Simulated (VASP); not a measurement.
# Ni (C2/c) in VASP: single point with revPBE

Aim: the single point of Ni with revPBE.

All numbers are computed with VASP 6.6.1; they aren't measurements. Logs are shortened: lines on timing, memory, paths and dates and some standing lists are left out, and cuts for length are marked.

## 1. The cell of the first run

The typed cell holds 2 atoms: a = 4.370 Å, b = 4.370 Å, c = 2.505 Å, α = 97.88°, β = 97.88°, γ = 147.43°.

## 2. Single point, revPBE

INCAR

```
SYSTEM = Ni
  PREC = Accurate
  ENCUT = 520
  EDIFF = 1E-6
  ISMEAR = -1
  SIGMA = 0.1
  LREAL = .False.
  LASPH = .True.
  NELM = 60
  ALGO = Normal
  ISIF = 2
  LWAVE = .False.
  LCHARG = .False.
  GGA = RE
  NBANDS = 17
```

KPOINTS

```
Automatic mesh
0
Gamma
  25 25 23
  0 0 0
```

POSCAR

```
Ni
1.0
   -2.9660166606      2.9663436363      1.2256011131
    2.9663436363     -2.9660166606      1.2256011131
    1.5451105245      1.5451105245     -1.2250022564
Ni
2
Direct
    0.0000209121      0.9999790879      0.0000000000
    0.7499790879      0.2500209121      0.5000000000
```

Potentials or basis: VASP PAW PBE potentials, release 64 (Ni).

On the command line:

```
> cat potpaw_PBE.64/Ni/POTCAR > POTCAR
> mpirun -np 1 vasp_std > vasp.out
```

OUTCAR:

```text
SYSTEM = Ni
   PREC = Accurate
   ENCUT = 520
   EDIFF = 1E-6
   ISMEAR = -1
   LREAL = .False.
   LASPH = .True.
   NELM = 60
   ISIF = 2
   GGA = RE

 ion  position               nearest neighbor table
   1  0.000  1.000  0.000-   2 2.44   2 2.44   2 2.44   2 2.44   2 2.99   2 2.99   2 3.00   2 3.00

   2  0.750  0.250  0.500-   1 2.44   1 2.44   1 2.44   1 2.44   1 2.99   1 2.99   1 3.00   1 3.00

  LATTYP: Found a base centered monoclinic cell.
 ALAT       =     2.4512022698
 B/A-ratio  =     3.4226569109
 C/A-ratio  =     1.0219750584
 COS(beta)  =    -0.4888451019

  Lattice vectors:

 A1 = (  -2.9660166606,   2.9663436363,   1.2256011131)
 A2 = (   2.9663436363,  -2.9660166606,   1.2256011131)
 A3 = (   1.5451105245,   1.5451105245,  -1.2250022564)

Analysis of symmetry for initial positions (statically):
=====================================================================
 Subroutine PRICEL returns:
 Original cell was already a primitive cell.

 Routine SETGRP: Setting up the symmetry group for a
 base centered monoclinic supercell.

 Subroutine GETGRP returns: Found  4 space group operations
 (whereof  2 operations were pure point group operations)
 out of a pool of  4 trial point group operations.

The static configuration has the point symmetry C_2 .
 The point group associated with its full space group is C_2h.

Analysis of symmetry for dynamics (positions and initial velocities):
=====================================================================
 Subroutine PRICEL returns:
 Original cell was already a primitive cell.

 Routine SETGRP: Setting up the symmetry group for a
 base centered monoclinic supercell.

 Subroutine GETGRP returns: Found  4 space group operations
 (whereof  2 operations were pure point group operations)
 out of a pool of  4 trial point group operations.

The dynamic configuration has the point symmetry C_2 .
 The point group associated with its full space group is C_2h.

 Subroutine INISYM returns: Found  4 space group operations
 (whereof  2 operations are pure point group operations),
 and found     1 'primitive' translations

----------------------------------------------------------------------------------------

                                     Primitive cell

  volume of cell :      22.4705

  direct lattice vectors                    reciprocal lattice vectors
    -2.966016661  2.966343636  1.225601113     0.077421077  0.245988047  0.407919935
     2.966343636 -2.966016661  1.225601113     0.245988047  0.077421077  0.407919935
     1.545110525  1.545110525 -1.225002256     0.323567226  0.323567226 -0.000086324

  length of vectors
     4.370188496  4.370188496  2.505067583     0.482600058  0.482600058  0.457593168

  position of ions in fractional coordinates (direct lattice)
     0.000020912  0.999979088  0.000000000
     0.749979088  0.250020912  0.500000000

  ion indices of the primitive-cell ions
   primitive index   ion index
                 1           1
                 2           2

----------------------------------------------------------------------------------------

 KPOINTS: Automatic mesh

Automatic generation of k-mesh.
 Grid dimensions read from file:
 generate k-points for:   25   25   23

 Generating k-lattice:

  Cartesian coordinates                     Fractional coordinates (reciprocal lattice)
     0.003096843  0.009839522  0.016316797     0.040000000 -0.000000000  0.000000000
     0.009839522  0.003096843  0.016316797    -0.000000000  0.040000000  0.000000000
     0.014068140  0.014068140 -0.000003753     0.000000000  0.000000000  0.043478261

  Length of vectors
     0.019304002  0.019304002  0.019895355

  Shift w.r.t. Gamma in fractional coordinates (k-lattice)
     0.000000000  0.000000000  0.000000000

 Subroutine IBZKPT returns following result:
 ===========================================

 Found   3744 irreducible k-points:

 Following reciprocal coordinates:
            Coordinates               Weight
  0.000000  0.000000  0.000000      1.000000
  0.040000  0.000000  0.000000      4.000000
  0.080000  0.000000  0.000000      4.000000
  0.120000 -0.000000  0.000000      4.000000
  0.160000  0.000000  0.000000      4.000000
  0.200000 -0.000000  0.000000      4.000000
[... 16 lines left out ...]
  0.400000  0.040000  0.000000      4.000000
  0.440000  0.040000  0.000000      4.000000
 [... further k-points ...]
   k-points           NKPTS =   3744   k-points in BZ     NKDIM =   3744   number of bands    NBANDS=     17
   number of dos      NEDOS =    301   number of ions     NIONS =      2
   total plane-waves  NPLWV =  25920
   dimension x,y,z NGX =    36 NGY =   36 NGZ =   20
   dimension x,y,z NGXF=    72 NGYF=   72 NGZF=   40
   ions per type =               2
   NGX,Y,Z   is equivalent  to a cutoff of  13.69, 13.69, 13.27 a.u.
   NGXF,Y,Z  is equivalent  to a cutoff of  27.39, 27.39, 26.55 a.u.
 SYSTEM =  Ni
   PREC   = accura    normal or accurate (medium, high low for compatibility)
   ISTART =      0    job   : 0-new  1-cont  2-samecut
   ICHARG =      2    charge: 1-file 2-atom 10-const
   ISPIN  =      1    spin polarized calculation?
   LNONCOLLINEAR =      F non collinear calculations
   LSORBIT =      F    spin-orbit coupling
   LASPH  =      T    aspherical Exc in radial PAW
   ENCUT  =  520.0 eV  38.22 Ry    6.18 a.u.   8.13  8.13  4.66*2*pi/ulx,y,z
   NELM   =     60;   NELMIN=  2; NELMDL= -5     # of ELM steps
   EDIFF  = 0.1E-05   stopping-criterion for ELM
   LREAL  =      F    real-space projection
   EDIFFG = 0.1E-04   stopping-criterion for IOM
   NSW    =      0    number of steps for IOM
   IBRION =     -1    ionic relax: 0-MD 1-quasi-New 2-CG
   NFREE  =      0    steps in history (QN), initial steepest desc. (CG)
   ISIF   =      2    stress and relaxation
   ISYM   =      2    0-nonsym 1-usesym 2-fastsym
   POTIM  = 0.5000    time-step for ionic-motion
   TEBEG  =    0.0;   TEEND  =   0.0 temperature during run
   PSTRESS=    0.0 pullay stress
   NELECT =      20.0000    total number of electrons
   NUPDOWN=      -1.0000    fix difference up-down
   EMIN   =  10.00;   EMAX   =-10.00  energy-range for DOS
   EFERMI =   0.00;   METHOD = LEGACY
   ISMEAR =    -1;   SIGMA  =   0.10  broadening in eV -4-tet -1-fermi 0-gaus
   EFERMI_NEDOS =   21; number of points for ismear=-14 and -15
   IALGO  =     38    algorithm
   IMIX   =      4    mixing-type and parameters
     AMIX     =   0.40;   BMIX     =  1.00
     AMIX_MAG =   1.60;   BMIX_MAG =  1.00
  volume/ion in A,a.u.               =      11.24        75.82
  Fermi-wavevector in a.u.,A,eV,Ry     =   1.574759  2.975863 33.740627  2.479866
  Thomas-Fermi vector in A             =   2.675845
   LORBIT       =      0    0 simple, 1 ext, 2 COOP (PROOUT), +10 PAW based schemes
   GGA     = RE    functional components
   LHFCALC =     F    Hartree Fock is set to
   AEXX    =    0.0000 exact exchange contribution
   IVDW    =     0    specifies the selected vdW correction
   LEPSILON=     F    determine dielectric tensor
   LRPA    =     F    only Hartree local field effects (RPA)
 non-spin polarized calculation
  energy-cutoff  :      520.00
  volume of cell :       22.47
 maximum number of plane-waves:       619
 NGX is ok and might be reduce to    36
   NGX = 17   NGY = 17   NGZ =  9

 number of electron      19.9999991 magnetization

 Free energy of the ion-electron system (eV)
  ---------------------------------------------------
  ext. energy  EPLUGINS =         0.00000000
  ---------------------------------------------------
  free energy    TOTEN  =        -9.96126089 eV

  energy without entropy =       -9.78731571  energy(sigma->0) =       -9.87428830

 E-fermi :   8.8804     XC(G=0): -12.9661

 val. band max:        8.8803574768   @ k =  -0.1600   0.4800   0.2174
 cond. band min:       8.8804400632   @ k =  -0.3200   0.3600   0.4783
 fundamental gap:      0.0000825864
 Fermi energy:         8.8804369835

 k-point     1 :       0.0000    0.0000    0.0000
  band No.  band energies     occupation
      1       0.2454      2.00000
      2       4.6140      2.00000
      3       6.6998      2.00000
      4       6.9991      2.00000
      5       7.3832      2.00000
      6       7.4002      2.00000
[... 9 lines left out ...]
     16      33.8040      0.00000
     17      35.0221      0.00000

 k-point     2 :       0.0400    0.0000    0.0000
  band No.  band energies     occupation
      1       0.3055      2.00000
      2       4.6491      2.00000
      3       6.7120      2.00000
      4       7.0139      2.00000
      5       7.3699      2.00000
      6       7.3874      2.00000
[... 9 lines left out ...]
     16      33.1644      0.00000
     17      34.2242      0.00000

 k-point     3 :       0.0800    0.0000    0.0000
  band No.  band energies     occupation
      1       0.4849      2.00000
      2       4.7514      2.00000
      3       6.7425      2.00000
      4       7.0451      2.00000
      5       7.3165      2.00000
      6       7.3653      2.00000
[... 9 lines left out ...]
     16      32.1616      0.00000
     17      33.4034      0.00000

 k-point     4 :       0.1200   -0.0000    0.0000
  band No.  band energies     occupation
      1       0.7797      2.00000
      2       4.9103      2.00000
      3       6.7494      2.00000
      4       7.0475      2.00000
      5       7.0811      2.00000
      6       7.2425      2.00000
[... 9 lines left out ...]
     16      30.7024      0.00000
     17      32.8580      0.00000
[... 343 lines left out ...]
      1       4.4377      2.00000
      2       5.2806      2.00000
      3       5.5444      2.00000
      4       6.5618      2.00000
      5       7.0684      2.00000
      6       7.5190      2.00000
[... 9 lines left out ...]
     16      25.4122      0.00000
     17      28.4196      0.00000

 k-point    23 :       0.4000    0.0400    0.0000
  band No.  band energies     occupation
      1       4.6858      2.00000
      2       5.2081      2.00000
      3       5.5014      2.00000
      4       6.5206      2.00000
      5       7.2800      2.00000
      6       7.5097      2.00000
[... 9 lines left out ...]
     16      25.1136      0.00000
     17      27.8907      0.00000

 k-point    24 :       0.4400    0.0400    0.0000
  band No.  band energies     occupation
      1       4.8028      2.00000
      2       5.1521      2.00000
      3       5.4876      2.00000
      4       6.4918      2.00000
      5       7.3964      2.00000
      6       7.5662      2.00000
[... 9 lines left out ...]
     16      24.9653      0.00000
     17      27.0377      0.00000

 [... further k-points ...]
[... 5 lines left out ...]
  --------------------------------------------------------------------------------------
  -------------------------------------------------------------------------------------
  Total        0.0258524      0.0258524      0.0320945      0.0099025     -0.0028143     -0.0028144
  in kB        1.8433128      1.8433128      2.2883867      0.7060629     -0.2006638     -0.2006683
  external PRESSURE =       1.9916708 kB  Pullay stress =       0.0000000 kB

 VOLUME and BASIS-vectors are now :
 -----------------------------------------------------------------------------
  energy-cutoff  :      520.00
  volume of cell :       22.47
      direct lattice vectors                 reciprocal lattice vectors
    -2.966016661  2.966343636  1.225601113     0.077421077  0.245988047  0.407919935
     2.966343636 -2.966016661  1.225601113     0.245988047  0.077421077  0.407919935
     1.545110525  1.545110525 -1.225002256     0.323567226  0.323567226 -0.000086324

 POSITION                                       TOTAL-FORCE (eV/Angst)
 -----------------------------------------------------------------------------------
      2.96622     -2.96589      1.22560         0.001292     -0.001292     -0.000000
     -0.71025      2.25568      0.61310        -0.001292      0.001292      0.000000
 -----------------------------------------------------------------------------------
    total drift:                               -0.000000     -0.000000      0.000000

  FREE ENERGIE OF THE ION-ELECTRON SYSTEM (eV)
  ---------------------------------------------------
  free  energy   TOTEN  =        -9.9612608932 eV

  energy  without entropy=       -9.7873157091  energy(sigma->0) =       -9.87428830
```

Run time: 53 min. Hardware: 1 thread of Oxide Virtual Turin-like, shared host; peak memory 1.2 GiB.

Results:

```yaml
Free_energy: -9.9613 eV
Pressure: 0.2 GPa
Band_gap_on_the_k_mesh: zero (bands 10 and 11 overlap by 0.72 eV)
```

Levels at points of the mesh, in eV from the Fermi level:
```csv
k point,band 8,band 9,band 10,band 11,band 12,band 13
"(0.00, 0.00, 0.00)",-1.26,-0.54,-0.51,-0.40,-0.03,5.43
```

Caveat: the PAW data sets were made with another functional, which shifts forces and pressure a little; the run has no spin polarisation. Spin polarisation is off, so any magnetic state and its effect on volume and gap are missing.
